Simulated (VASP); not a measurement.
# TiMoSe3 (P-6m2) in VASP: relaxation of cell and atoms with PBE

Aim: the relaxation of cell and atoms of TiMoSe3 with PBE.

Program: VASP 6.6.1. These are calculated values, not measurements. Logs are shortened: lines on timing, memory, paths and dates and some standing lists are left out, and cuts for length are marked.

## Step 1: The cell of the first run

It takes space group P-6m2 (No. 187, hexagonal). Conventional cell: a = 4.067 Å, b = 4.067 Å, c = 7.383 Å, α = 90.00°, β = 90.00°, γ = 120.00°. Ti (site symmetry -6m2) has 6 Se at 2.72 Å and 2 Mo at 3.69 Å within 3.7 Å. Within 3.1 Å of Mo (site symmetry -6m2) lie 3 Se at 2.35 Å. Within 3.6 Å of Se (site symmetry 3m) lie 3 Ti at 2.72 Å and 4 Se at 2.76 to 3.29 Å and 3 Mo at 3.29 Å. Within 3.1 Å of Se (site symmetry -6m2) lie 3 Mo at 2.35 Å.

The cell was generated, and may not be a known phase.

## Step 2: Relaxation of cell and atoms, PBE

INCAR

```
SYSTEM = TiMoSe3
  PREC = Accurate
  ENCUT = 500
  EDIFF = 1E-7
  ISMEAR = 0
  SIGMA = 0.1
  LREAL = .FALSE.
  LASPH = .TRUE.
  NELM = 120
  ALGO = Normal
  ISIF = 3
  LWAVE = .FALSE.
  LCHARG = .FALSE.
  GGA = PE
  IBRION = 2
  NSW = 100
  EDIFFG = -0.01
  GGA_COMPAT = .FALSE.
  NELMIN = 4
```

KPOINTS

```
Automatic mesh
0
G
  12 12 6
  0 0 0
```

POSCAR

```
TiMoSe3
1.0
    4.0674132424      0.0000000000      0.0000000000
   -2.0337066212      3.5224831956      0.0000000000
    0.0000000000      0.0000000000      7.3832014706
Ti Mo Se
1 1 3
Direct
    0.3333333333      0.6666666667      0.0000000000
    0.3333333333      0.6666666667      0.5000000000
    0.6666666667      0.3333333333      0.1870448578
    0.6666666667      0.3333333333      0.8129551422
    0.0000000000      0.0000000000      0.5000000000
```

Potentials or basis: VASP PAW PBE potentials, release 64 (Ti_sv, Mo_sv, Se).

On the command line:

```
cat potpaw_PBE.64/Ti_sv/POTCAR potpaw_PBE.64/Mo_sv/POTCAR potpaw_PBE.64/Se/POTCAR > POTCAR
mpirun -np 1 vasp_std > vasp.out
```

OUTCAR:

```text
SYSTEM = TiMoSe3
   PREC = Accurate
   ENCUT = 500
   EDIFF = 1E-7
   ISMEAR = 0
   LREAL = .FALSE.
   LASPH = .TRUE.
   NELM = 120
   ISIF = 3
   GGA = PE
   IBRION = 2
   NSW = 100
   EDIFFG = -0.01
   NELMIN = 4

 ion  position               nearest neighbor table
   1  0.333  0.667  0.000-   3 2.72   4 2.72   3 2.72   4 2.72   3 2.72   4 2.72
   2  0.333  0.667  0.500-   5 2.35   5 2.35   5 2.35
   3  0.667  0.333  0.187-   1 2.72   1 2.72   1 2.72   4 2.76
   4  0.667  0.333  0.813-   1 2.72   1 2.72   1 2.72   3 2.76
   5  0.000  0.000  0.500-   2 2.35   2 2.35   2 2.35

  LATTYP: Found a hexagonal cell.
 ALAT       =     4.0674132424
 C/A-ratio  =     1.8152081017

  Lattice vectors:

 A1 = (   4.0674132424,   0.0000000000,   0.0000000000)
 A2 = (  -2.0337066212,   3.5224831956,   0.0000000000)
 A3 = (   0.0000000000,   0.0000000000,   7.3832014706)

Analysis of symmetry for initial positions (statically):
=====================================================================
 Subroutine PRICEL returns:
 Original cell was already a primitive cell.

 Routine SETGRP: Setting up the symmetry group for a
 hexagonal supercell.

 Subroutine GETGRP returns: Found 12 space group operations
 (whereof 12 operations were pure point group operations)
 out of a pool of 24 trial point group operations.

The static configuration has the point symmetry D_3h.

Analysis of symmetry for dynamics (positions and initial velocities):
=====================================================================
 Subroutine PRICEL returns:
 Original cell was already a primitive cell.

 Routine SETGRP: Setting up the symmetry group for a
 hexagonal supercell.

 Subroutine GETGRP returns: Found 12 space group operations
 (whereof 12 operations were pure point group operations)
 out of a pool of 24 trial point group operations.

The dynamic configuration has the point symmetry D_3h.

 Subroutine INISYM returns: Found 12 space group operations
 (whereof 12 operations are pure point group operations),
 and found     1 'primitive' translations

----------------------------------------------------------------------------------------

                                     Primitive cell

  volume of cell :     105.7820

  direct lattice vectors                    reciprocal lattice vectors
     4.067413242  0.000000000  0.000000000     0.245856504  0.141945319  0.000000000
    -2.033706621  3.522483196  0.000000000     0.000000000  0.283890638  0.000000000
     0.000000000  0.000000000  7.383201471     0.000000000  0.000000000  0.135442600

  length of vectors
     4.067413242  4.067413242  7.383201471     0.283890638  0.283890638  0.135442600

  position of ions in fractional coordinates (direct lattice)
     0.333333333  0.666666667  0.000000000
     0.333333333  0.666666667  0.500000000
     0.666666667  0.333333333  0.187044858
     0.666666667  0.333333333  0.812955142
     0.000000000  0.000000000  0.500000000

  ion indices of the primitive-cell ions
   primitive index   ion index
                 1           1
                 2           2
                 3           3
                 4           4
                 5           5

----------------------------------------------------------------------------------------

 KPOINTS: Automatic mesh

Automatic generation of k-mesh.
 Grid dimensions read from file:
 generate k-points for:   12   12    6

 Generating k-lattice:

  Cartesian coordinates                     Fractional coordinates (reciprocal lattice)
     0.020488042  0.011828777  0.000000000     0.083333333  0.000000000  0.000000000
     0.000000000  0.023657553  0.000000000     0.000000000  0.083333333  0.000000000
     0.000000000  0.000000000  0.022573767     0.000000000  0.000000000  0.166666667

  Length of vectors
     0.023657553  0.023657553  0.022573767

  Shift w.r.t. Gamma in fractional coordinates (k-lattice)
     0.000000000  0.000000000  0.000000000

 Subroutine IBZKPT returns following result:
 ===========================================

 Found     76 irreducible k-points:

 Following reciprocal coordinates:
            Coordinates               Weight
  0.000000  0.000000  0.000000      1.000000
  0.083333  0.000000  0.000000      6.000000
  0.166667  0.000000  0.000000      6.000000
  0.250000  0.000000  0.000000      6.000000
  0.333333  0.000000  0.000000      6.000000
  0.416667  0.000000  0.000000      6.000000
[... 16 lines left out ...]
  0.250000  0.000000  0.166667     12.000000
  0.333333  0.000000  0.166667     12.000000
 [... further k-points ...]
   k-points           NKPTS =     76   k-points in BZ     NKDIM =     76   number of bands    NBANDS=     26
   number of dos      NEDOS =    301   number of ions     NIONS =      5
   total plane-waves  NPLWV =  48600
   dimension x,y,z NGX =    30 NGY =   30 NGZ =   54
   dimension x,y,z NGXF=    60 NGYF=   60 NGZF=  108
   ions per type =               1   1   3
   NGX,Y,Z   is equivalent  to a cutoff of  12.26, 12.26, 12.16 a.u.
   NGXF,Y,Z  is equivalent  to a cutoff of  24.52, 24.52, 24.32 a.u.
 SYSTEM =  TiMoSe3
   PREC   = accura    normal or accurate (medium, high low for compatibility)
   ISTART =      0    job   : 0-new  1-cont  2-samecut
   ICHARG =      2    charge: 1-file 2-atom 10-const
   ISPIN  =      1    spin polarized calculation?
   LNONCOLLINEAR =      F non collinear calculations
   LSORBIT =      F    spin-orbit coupling
   LASPH  =      T    aspherical Exc in radial PAW
   ENCUT  =  500.0 eV  36.75 Ry    6.06 a.u.   7.42  7.42 13.46*2*pi/ulx,y,z
   NELM   =    120;   NELMIN=  4; NELMDL= -5     # of ELM steps
   EDIFF  = 0.1E-06   stopping-criterion for ELM
   LREAL  =      F    real-space projection
   EDIFFG = -.1E-01   stopping-criterion for IOM
   NSW    =    100    number of steps for IOM
   IBRION =      2    ionic relax: 0-MD 1-quasi-New 2-CG
   NFREE  =      1    steps in history (QN), initial steepest desc. (CG)
   ISIF   =      3    stress and relaxation
   ISYM   =      2    0-nonsym 1-usesym 2-fastsym
   POTIM  = 0.5000    time-step for ionic-motion
   TEBEG  =    0.0;   TEEND  =   0.0 temperature during run
   PSTRESS=    0.0 pullay stress
   NELECT =      44.0000    total number of electrons
   NUPDOWN=      -1.0000    fix difference up-down
   EMIN   =  10.00;   EMAX   =-10.00  energy-range for DOS
   EFERMI =   0.00;   METHOD = LEGACY
   ISMEAR =     0;   SIGMA  =   0.10  broadening in eV -4-tet -1-fermi 0-gaus
   EFERMI_NEDOS =   21; number of points for ismear=-14 and -15
   IALGO  =     38    algorithm
   IMIX   =      4    mixing-type and parameters
     AMIX     =   0.40;   BMIX     =  1.00
     AMIX_MAG =   1.60;   BMIX_MAG =  1.00
  volume/ion in A,a.u.               =      21.16       142.77
  Fermi-wavevector in a.u.,A,eV,Ry     =   1.222048  2.309337 20.318972  1.493402
  Thomas-Fermi vector in A             =   2.357209
   LORBIT       =      0    0 simple, 1 ext, 2 COOP (PROOUT), +10 PAW based schemes
   GGA     = PE    functional components
   LHFCALC =     F    Hartree Fock is set to
   AEXX    =    0.0000 exact exchange contribution
   IVDW    =     0    specifies the selected vdW correction
   LEPSILON=     F    determine dielectric tensor
   LRPA    =     F    only Hartree local field effects (RPA)
 conjugate gradient relaxation of ions
 non-spin polarized calculation
 Gauss-broadening in eV      SIGMA  =   0.10
  energy-cutoff  :      500.00
  volume of cell :      105.78
 maximum number of plane-waves:      2711
 NGX is ok and might be reduce to    30

 number of electron      44.0000001 magnetization

 Free energy of the ion-electron system (eV)
  ---------------------------------------------------
  ext. energy  EPLUGINS =         0.00000000
  ---------------------------------------------------
  free energy    TOTEN  =       -29.41762578 eV

  energy without entropy =      -29.40222390  energy(sigma->0) =      -29.40992484

 E-fermi :   6.3874     XC(G=0): -10.4432

 val. band max:        6.3843210408   @ k =   0.2500   0.0833   0.0000
 cond. band min:       6.4059513958   @ k =   0.1667   0.0833   0.0000
 fundamental gap:      0.0216303550
 Fermi energy:         6.3874241530

 k-point     1 :       0.0000    0.0000    0.0000
  band No.  band energies     occupation
      1     -54.7916      2.00000
      2     -51.2860      2.00000
      3     -29.1057      2.00000
      4     -29.1057      2.00000
      5     -28.6389      2.00000
      6     -27.5526      2.00000
[... 18 lines left out ...]
     25       7.6214      0.00000
     26       7.9424      0.00000

 k-point     2 :       0.0833    0.0000    0.0000
  band No.  band energies     occupation
      1     -54.7915      2.00000
      2     -51.2859      2.00000
      3     -29.1093      2.00000
      4     -29.1066      2.00000
      5     -28.6387      2.00000
      6     -27.5540      2.00000
[... 18 lines left out ...]
     25       7.7112      0.00000
     26       7.8533      0.00000

 k-point     3 :       0.1667    0.0000    0.0000
  band No.  band energies     occupation
      1     -54.7911      2.00000
      2     -51.2857      2.00000
      3     -29.1192      2.00000
      4     -29.1090      2.00000
      5     -28.6379      2.00000
      6     -27.5576      2.00000
[... 572 lines left out ...]
 k-point    23 :       0.2500    0.0000    0.1667
  band No.  band energies     occupation
      1     -54.7906      2.00000
      2     -51.2855      2.00000
      3     -29.1326      2.00000
      4     -29.1122      2.00000
      5     -28.6368      2.00000
      6     -27.5626      2.00000
[... 18 lines left out ...]
     25       7.4672      0.00000
     26       7.7673      0.00000

 k-point    24 :       0.3333    0.0000    0.1667
  band No.  band energies     occupation
      1     -54.7901      2.00000
      2     -51.2852      2.00000
      3     -29.1459      2.00000
      4     -29.1154      2.00000
      5     -28.6357      2.00000
      6     -27.5676      2.00000
[... 18 lines left out ...]
     25       7.3044      0.00000
     26       7.5037      0.00000

 [... further k-points ...]

------------------------ aborting loop because EDIFF is reached ----------------------------------------

  FORCE on cell =-STRESS in cart. coord.  units (eV):
  Direction    XX          YY          ZZ          XY          YZ          ZX
  --------------------------------------------------------------------------------------
  -------------------------------------------------------------------------------------
  Total        0.0428885      0.0428885      0.0478682      0.0000000     -0.0000000      0.0000000
  in kB        0.6495908      0.6495908      0.7250129      0.0000000     -0.0000000      0.0000000
  external PRESSURE =       0.6747315 kB  Pullay stress =       0.0000000 kB

 VOLUME and BASIS-vectors are now :
 -----------------------------------------------------------------------------
  energy-cutoff  :      500.00
  volume of cell :      105.78
      direct lattice vectors                 reciprocal lattice vectors
     4.067413242  0.000000000  0.000000000     0.245856504  0.141945319  0.000000000
    -2.033706621  3.522483196  0.000000000     0.000000000  0.283890638  0.000000000
     0.000000000  0.000000000  7.383201471     0.000000000  0.000000000  0.135442600

 POSITION                                       TOTAL-FORCE (eV/Angst)
 -----------------------------------------------------------------------------------
     -0.00000      2.34832      0.00000         0.000000     -0.000000      0.000000
     -0.00000      2.34832      3.69160         0.000000      0.000000      0.000000
      2.03371      1.17416      1.38099        -0.000000      0.000000     -0.004548
      2.03371      1.17416      6.00221         0.000000      0.000000      0.004548
      0.00000      0.00000      3.69160        -0.000000      0.000000      0.000000
 -----------------------------------------------------------------------------------
    total drift:                                0.000003     -0.000001     -0.000000

  FREE ENERGIE OF THE ION-ELECTRON SYSTEM (eV)
  ---------------------------------------------------
  free  energy   TOTEN  =       -29.4176257783 eV

  energy  without entropy=      -29.4022238962  energy(sigma->0) =      -29.40992484

 reached required accuracy - stopping structural energy minimisation
```

It took 5.7 min on 1 thread of Oxide Virtual Turin-like, shared host; peak memory 0.32 GiB.

What came out:

```
Free energy                  : -29.4176 eV
Pressure after relaxing      : 0.1 GPa
Largest force after relaxing : 0.005 eV/Å
Band gap on the k mesh       : zero (bands 22 and 23 overlap by 0.44 eV)
```

Forces on the atoms (eV/Å):
```
Ti   0.000  0.000  0.000
Mo   0.000  0.000  0.000
Se   0.000  0.000 -0.005
Se   0.000  0.000  0.005
Se   0.000  0.000  0.000
```

Final structure:
```
Ti Mo Se
1.0
     4.06741    0.00000    0.00000
    -2.03371    3.52248    0.00000
     0.00000    0.00000    7.38320
Ti Mo Se
1 1 3
Direct
  0.33333 0.66667 0.00000
  0.33333 0.66667 0.50000
  0.66667 0.33333 0.18704
  0.66667 0.33333 0.81296
  0.00000 0.00000 0.50000
```

Levels at points of the mesh, in eV from the Fermi level:
```
           k point  band 20  band 21  band 22  band 23  band 24  band 25
(0.00, 0.00, 0.00)    -0.72    -0.29    -0.29     0.79     1.17     1.23
(0.50, 0.00, 0.00)    -1.05    -0.39    -0.37    -0.33     0.31     0.69
(0.00, 0.00, 0.50)    -1.28    -0.63    -0.63    -0.25     0.64     1.37
(0.50, 0.00, 0.50)    -1.82    -0.45    -0.16     0.23     0.33     0.73
```

Caveat: the relaxation stopped at its first step, so nothing moved.

The gap in the log of VASP goes by the Fermi energy; the results here count the filled bands.